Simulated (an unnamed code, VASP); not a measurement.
# One calculation of PtSe2, two programs

POSCAR

```
PtSe2
1.0
    3.7240006046      0.0000000000      0.0000000000
   -1.8620003023      3.2250791273      0.0000000000
    0.0000000000      0.0000000000      5.2138600000
Pt Se
1 2
Direct
    0.0000000000      0.0000000000      0.0000000000
    0.3333333333      0.6666666667      0.2500000000
    0.6666666667      0.3333333333      0.7500000000
```

The input INCAR.step1:

```
SYSTEM = PtSe2
ALGO     = Normal         ! electronic algorithm
EDIFF    = 1E-4           ! SCF threshold, eV
ENCUT    = 520            ! plane-wave cutoff, eV
GGA      = PE             ! functional
ISMEAR   = 0              ! smearing method
LASPH    = .TRUE.         ! aspherical terms in the spheres
LCHARG   = .FALSE.        ! write CHGCAR
LREAL    = .FALSE.        ! projectors in reciprocal space
LWAVE    = .TRUE.         ! write WAVECAR
NBANDS   = 18             ! bands
NELM     = 100            ! most SCF steps
PREC     = Accurate       ! precision mode
SIGMA    = 0.15           ! smearing width, eV
```

INCAR.step2

```
SYSTEM = PtSe2
ALGO     = Normal         ! electronic algorithm
EDIFF    = 1E-6           ! SCF threshold, eV
ENCUT    = 520            ! plane-wave cutoff, eV
ISIF     = 2              ! what is computed and relaxed
ISMEAR   = 0              ! smearing method
ISTART   = 1            
LASPH    = .TRUE.         ! aspherical terms in the spheres
LCHARG   = .FALSE.        ! write CHGCAR
LMIXTAU  = .TRUE.       
LREAL    = .FALSE.        ! projectors in reciprocal space
LWAVE    = .FALSE.        ! write WAVECAR
METAGGA  = R2SCAN         ! meta-GGA
NBANDS   = 18             ! bands
NELM     = 100            ! most SCF steps
PREC     = Accurate       ! precision mode
SIGMA    = 0.15           ! smearing width, eV
```

KPOINTS

```
k-points
0
G
  12 12 10
  0 0 0
```

Input for the unnamed code:

```yaml
crystal:
  lattice:
    - [3.7240006046, 0.0, 0.0]
    - [-1.8620003023, 3.2250791273, 0.0]
    - [0.0, 0.0, 5.21386]
  atoms:
    - { symbol: Pt, position: [0.0, 0.0, 0.0] }
    - { symbol: Se, position: [0.3333333333, 0.6666666667, 0.25] }
    - { symbol: Se, position: [0.6666666667, 0.3333333333, 0.75] }
basis:
  ecutwfc: 500
kpoints:
  mp_grid: { grid: [12, 12, 10] }
hamiltonian:
  xc: r2scan
scf:
  occupations: { method: gaussian, width: 0.15 }
output:
  forces: true
  stress: true
  eigenvalues: true
```

Change from the starting cell: strain +0.000 along x and y, +0.030 along z, atoms carried along.

Alike in both runs: task single point; functional r2SCAN; k mesh 12 × 12 × 10; occupations gaussian, width 0.15 eV; no spin polarisation.

|  | VASP | unnamed code |
| --- | --- | --- |
| version | VASP 6.6.1 | unnamed code |
| potentials or method | VASP PAW PBE potentials, release 64 (Pt, Se) | scalar-relativistic, plane waves, PAW |
| plane-wave cutoff (eV) | 520 | 500 |
| valence electrons in the cell | 22 | 50 |

The unnamed code gave:

```
gap on the k mesh at the Fermi level (eV)                     : none
pressure (GPa)                                                : 1.7
traceless stress, the component that is largest in VASP (GPa) : -0.28
rms of the force components (eV/Å)                            : 0.033
```

Question: Which values does VASP return?

Answer: gap on the k mesh at the Fermi level (eV): none; pressure (GPa): 1.8; traceless stress, the component that is largest in VASP (GPa): -0.33; rms of the force components (eV/Å): 0.026.

VASP's potentials were made for PBE, not for r2SCAN. Atom by atom the forces differ by 0.007 eV/Å (rms over components). A gap of «none» marks a metal or a gap that the smearing closes. VASP's potentials hold 22 valence electrons a cell and the unnamed code's 50, so a difference there can come from the potentials and not from the codes.

Neither program's run includes spin-orbit coupling.

Cost of the runs:

- unnamed code: 29 s of wall time on 1 thread of an Intel Xeon at 2.7 GHz, started by `dft run input.yaml --threads 1 --pin off --max-ram 2560MiB --backend cpu --events-out ev --progress --plain --runs-dir out`.

Each run was timed once on a host shared with other jobs, which can slow it. A run may also have computed things that aren't shown. The unnamed code was a development build. These times show the scale of the cost.
